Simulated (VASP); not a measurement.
# LiB18N18 (a cell with a defect) in VASP: notebook, part 2 of 2

VASP 6.6.1.

## 3. Single point, PBE0

The input, POSCAR:

```
LiB18N18
1.0
    7.4650312800      0.0000000000      0.0000000000
   -3.7325156400      6.4649067300      0.0000000000
    0.0000000000      0.0000000000      6.4954828800
B N Li
18 18 1
Direct
    0.1092017700      0.2211981700      0.2328043600
    0.2217177200      0.1088210100      0.7684005800
    0.1113813600      0.5565319800      0.2499629100
    0.2217165900      0.4463320900      0.7681534300
    0.1113845000      0.8880411200      0.2500613900
    0.2233776300      0.7784014600      0.7627719500
    0.4467284200      0.2212007500      0.2330243900
    0.5570489700      0.1109946600      0.7512132600
    0.4467256800      0.5587104500      0.2331109500
    0.5592179400      0.4463340500      0.7680675400
    0.4450556600      0.8891225500      0.2388097200
    0.5570487400      0.7794829600      0.7512191900
    0.7787875800      0.2228514900      0.2384798600
    0.8885566000      0.1110021700      0.7510614900
    0.7798751500      0.5565298500      0.2500271400
    0.8896400200      0.4446770300      0.7623033200
    0.7787934300      0.8891184100      0.2386909400
    0.8896370700      0.7784126100      0.7625365000
    0.1130133000      0.2232199500      0.7564543900
    0.2236107800      0.1124989000      0.2446852500
    0.1117221000      0.5563021600      0.7676587700
    0.2235993500      0.4443018000      0.2446016300
    0.1117299600      0.8888514900      0.7680745900
    0.2232099400      0.7781980600      0.2511821900
    0.4448125900      0.2232080000      0.7565857200
    0.5566917100      0.1112092000      0.2335189100
    0.4448143500      0.5550344600      0.7565377200
    0.5554311200      0.4443056200      0.2447164700
    0.4452253700      0.8893313900      0.7504134100
    0.5566930100      0.7786635400      0.2337172800
    0.7787127400      0.2228245900      0.7499016000
    0.8892416300      0.1112101800      0.2332002800
    0.7791791400      0.5563089200      0.7674400800
    0.8897159900      0.4447013400      0.2508375000
    0.7787157200      0.8893363100      0.7500724400
    0.8897211000      0.7782014200      0.2511255100
    0.3338880000      0.3334252300      0.5005146800
```

The input, INCAR.step1:

```
PREC = Accurate
ENCUT = 650
EDIFF = 1E-5
ISMEAR = -1
SIGMA = 0.01
LREAL = Auto
LASPH = True
NELM = 120
ALGO = Normal
ISIF = 2
LWAVE = True
LCHARG = False
GGA = PE
NELECT = 146.0
NBANDS = 98
GGA_COMPAT = False
```

The input, INCAR.step2:

```
PREC = Accurate
ENCUT = 650
EDIFF = 1E-6
ISMEAR = -1
SIGMA = 0.01
LREAL = Auto
LASPH = True
NELM = 120
ALGO = Normal
ISIF = 2
LWAVE = False
LCHARG = False
GGA = PE
LHFCALC = True
AEXX = 0.25
PRECFOCK = Fast
ISTART = 1
NELECT = 146.0
NBANDS = 98
GGA_COMPAT = False
```

The input, KPOINTS:

```
Automatic mesh
0
Gamma
  1 1 1
```

Potentials or basis: VASP PAW PBE potentials, release 64 (B, N, Li_sv).

On the command line:

```sh
cat potpaw_PBE.64/B/POTCAR potpaw_PBE.64/N/POTCAR potpaw_PBE.64/Li_sv/POTCAR > POTCAR
cp INCAR.step1 INCAR
mpirun -np 1 vasp_gam > vasp.out
cp INCAR.step2 INCAR
mpirun -np 1 vasp_gam > vasp.out
```

OUTCAR:

```text
PREC = Accurate
   ENCUT = 650
   EDIFF = 1E-6
   ISMEAR = -1
   LREAL = Auto
   LASPH = True
   NELM = 120
   ISIF = 2
   GGA = PE
   LHFCALC = True
   AEXX = 0.25
   PRECFOCK = Fast
   ISTART = 1
   NELECT = 146.0

 ion  position               nearest neighbor table
   1  0.109  0.221  0.233-  32 1.42  22 1.44  20 1.44  37 2.27
   2  0.222  0.109  0.768-  23 1.42  25 1.44  19 1.44  37 2.27
   3  0.111  0.557  0.250-  34 1.43  24 1.43  22 1.45
   4  0.222  0.446  0.768-  21 1.42  27 1.44  19 1.44  37 2.27
   5  0.111  0.888  0.250-  36 1.43  24 1.43  20 1.45
   6  0.223  0.778  0.763-  21 1.44  23 1.44  29 1.44
   7  0.447  0.221  0.233-  26 1.42  28 1.44  20 1.44  37 2.27
   8  0.557  0.111  0.751-  29 1.43  31 1.43  25 1.45
   9  0.447  0.559  0.233-  30 1.42  28 1.44  22 1.44  37 2.27
  10  0.559  0.446  0.768-  33 1.42  27 1.44  25 1.44  37 2.27
  11  0.445  0.889  0.239-  26 1.44  30 1.44  24 1.44
  12  0.557  0.779  0.751-  35 1.43  29 1.43  27 1.45
[... 267 lines left out ...]
 cond. band min:       8.6569884066   @ k =   0.0000   0.0000   0.0000
 fundamental gap:      7.3155856433
 Fermi energy:         1.6207371118

 k-point     1 :       0.0000    0.0000    0.0000
  band No.  band energies     occupation
      1     -46.1185      2.00000
      2     -18.2219      2.00000
      3     -17.8633      2.00000
      4     -16.1677      2.00000
      5     -16.0964      2.00000
      6     -16.0963      2.00000
[... 77 lines left out ...]
     84      10.9219      0.00000
     85      11.2389      0.00000
 [bands above 85 left out]

------------------------ aborting loop because EDIFF is reached ----------------------------------------

  FORCE on cell =-STRESS in cart. coord.  units (eV):
  Direction    XX          YY          ZZ          XY          YZ          ZX
  --------------------------------------------------------------------------------------
  -------------------------------------------------------------------------------------
  Total        0.4503599      0.4674394      3.3632926      0.0116543      0.0012348     -0.0008489
  in kB        2.3017858      2.3890790     17.1897632      0.0595648      0.0063108     -0.0043385
  external PRESSURE =       7.2935427 kB  Pullay stress =       0.0000000 kB

 VOLUME and BASIS-vectors are now :
 -----------------------------------------------------------------------------
  energy-cutoff  :      650.00
  volume of cell :      313.48
      direct lattice vectors                 reciprocal lattice vectors
     7.465031280  0.000000000  0.000000000     0.133957912  0.077340636  0.000000000
    -3.732515640  6.464906730  0.000000000     0.000000000  0.154681273  0.000000000
     0.000000000  0.000000000  6.495482880     0.000000000  0.000000000  0.153953142

 POSITION                                       TOTAL-FORCE (eV/Angst)
 -----------------------------------------------------------------------------------
     -0.01043      1.43003      1.51218        -0.031568     -0.020410     -0.003343
      1.24895      0.70352      4.99113        -0.003312     -0.040455      0.002539
     -1.24580      3.59793      1.62363        -0.025289      0.013554     -0.007340
     -0.01082      2.88550      4.98953        -0.033931      0.019840      0.006295
     -2.48314      5.74110      1.62427        -0.001814     -0.027285     -0.006554
     -1.23787      5.03229      4.95457         0.001281      0.002969     -0.000703
[... 29 lines left out ...]
      3.73715      5.03100      1.63118         0.002322     -0.003314     -0.024259
      1.24797      2.15556      3.25108        -0.000609      0.000589      0.003493
 -----------------------------------------------------------------------------------
    total drift:                                0.001769      0.004815      0.000626

  FREE ENERGIE OF THE ION-ELECTRON SYSTEM (eV)
  ---------------------------------------------------
  free  energy   TOTEN  =      -390.8033148495 eV

  energy  without entropy=     -390.8033148495  energy(sigma->0) =     -390.80331485
```

OUTCAR.step1:

```text
PREC = Accurate
   ENCUT = 650
   EDIFF = 1E-5
   ISMEAR = -1
   LREAL = Auto
[... 396 lines left out ...]
     -2.48314      5.74110      1.62427        -0.001830      0.003246      0.006167
     -1.23787      5.03229      4.95457        -0.000503      0.001939      0.003514
[... 29 lines left out ...]
      3.73715      5.03100      1.63118         0.000420     -0.001904     -0.004278
      1.24797      2.15556      3.25108        -0.000650      0.000488      0.003916
 -----------------------------------------------------------------------------------
    total drift:                                0.001505      0.004760      0.001015

  FREE ENERGIE OF THE ION-ELECTRON SYSTEM (eV)
  ---------------------------------------------------
  free  energy   TOTEN  =      -320.4260664186 eV

  energy  without entropy=     -320.4260664186  energy(sigma->0) =     -320.42606642
```

OSZICAR.step1:

```text
N       E                     dE             d eps       ncg     rms          rms(c)
DAV:   1     0.158579760097E+04    0.15858E+04   -0.95122E+04   196   0.180E+03
DAV:   2    -0.170377298271E+03   -0.17562E+04   -0.16481E+04   294   0.452E+02
DAV:   3    -0.347092467393E+03   -0.17672E+03   -0.17440E+03   240   0.155E+02
DAV:   4    -0.352720894836E+03   -0.56284E+01   -0.55990E+01   264   0.259E+01
DAV:   5    -0.353031087545E+03   -0.31019E+00   -0.31001E+00   312   0.378E+00    0.342E+01
DAV:   6    -0.323872004810E+03    0.29159E+02   -0.79501E+01   224   0.282E+01    0.155E+01
DAV:   7    -0.321115010001E+03    0.27570E+01   -0.59166E+00   240   0.816E+00    0.952E+00
DAV:   8    -0.320450661015E+03    0.66435E+00   -0.27480E+00   216   0.490E+00    0.136E+00
DAV:   9    -0.320416049808E+03    0.34611E-01   -0.18700E-01   232   0.153E+00    0.577E-01
DAV:  10    -0.320424972684E+03   -0.89229E-02   -0.18227E-02   264   0.409E-01    0.162E-01
DAV:  11    -0.320425811811E+03   -0.83913E-03   -0.19432E-03   248   0.163E-01    0.710E-02
DAV:  12    -0.320426013322E+03   -0.20151E-03   -0.31557E-04   256   0.637E-02    0.330E-02
DAV:  13    -0.320426061848E+03   -0.48526E-04   -0.52212E-05   224   0.275E-02    0.147E-02
DAV:  14    -0.320426066419E+03   -0.45702E-05   -0.19554E-05   160   0.154E-02
   1 F= -.32042607E+03 E0= -.32042607E+03  d E =-.107575E-12
```

Wall time 3.3 min (1 thread of Intel Xeon (Emerald Rapids), shared host); peak memory 0.54 GiB.

What came out:

```
Free energy   : -390.8033 eV
Largest force : 0.045 eV/Å
```

Forces on the atoms (eV/Å):
```
B   -0.032 -0.020 -0.003
B   -0.003 -0.040  0.003
B   -0.025  0.014 -0.007
B   -0.034  0.020  0.006
B   -0.002 -0.027 -0.007
B    0.001  0.003 -0.001
B    0.032 -0.018 -0.007
B    0.024 -0.015  0.007
B    0.000  0.038 -0.008
B    0.034  0.019  0.007
B   -0.002 -0.003 -0.003
B    0.000  0.030  0.007
B    0.001  0.004  0.000
B   -0.023 -0.016  0.008
B    0.025  0.015 -0.008
B   -0.001 -0.005  0.005
B    0.002 -0.001 -0.003
B   -0.002  0.001  0.002
N    0.036  0.021 -0.005
N    0.001  0.043  0.006
N    0.031 -0.017 -0.009
N    0.038 -0.021  0.008
N    0.001  0.035 -0.014
N   -0.003  0.000 -0.025
N   -0.036  0.023 -0.009
N   -0.029  0.017  0.009
N    0.000 -0.042 -0.010
N   -0.038 -0.022  0.010
N    0.002  0.000  0.020
N   -0.001 -0.032  0.008
N    0.000  0.000  0.026
N    0.028  0.018  0.014
N   -0.028 -0.018 -0.008
N    0.000  0.003 -0.022
N   -0.002 -0.001  0.025
N    0.002 -0.003 -0.024
Li  -0.001  0.001  0.003
```

Levels at points of the mesh, in eV from the Fermi level:
```csv
k point,band 69,band 70,band 71,band 72,band 73,band 74,band 75,band 76,band 77,band 78
"(0.00, 0.00, 0.00)",-1.61,-0.35,-0.35,-0.28,-0.28,7.04,7.04,7.07,7.08,7.32
```

Caveat: the k points lie up to 0.97 Å⁻¹ apart, too coarse for converged energies, forces and pressures; the cell carries a net charge on a neutralising background, which shifts energy and pressure; the cell is charged against a uniform background, so pressure and absolute levels hang on convention; the PAW data sets were made with another functional, which shifts forces and pressure a little.
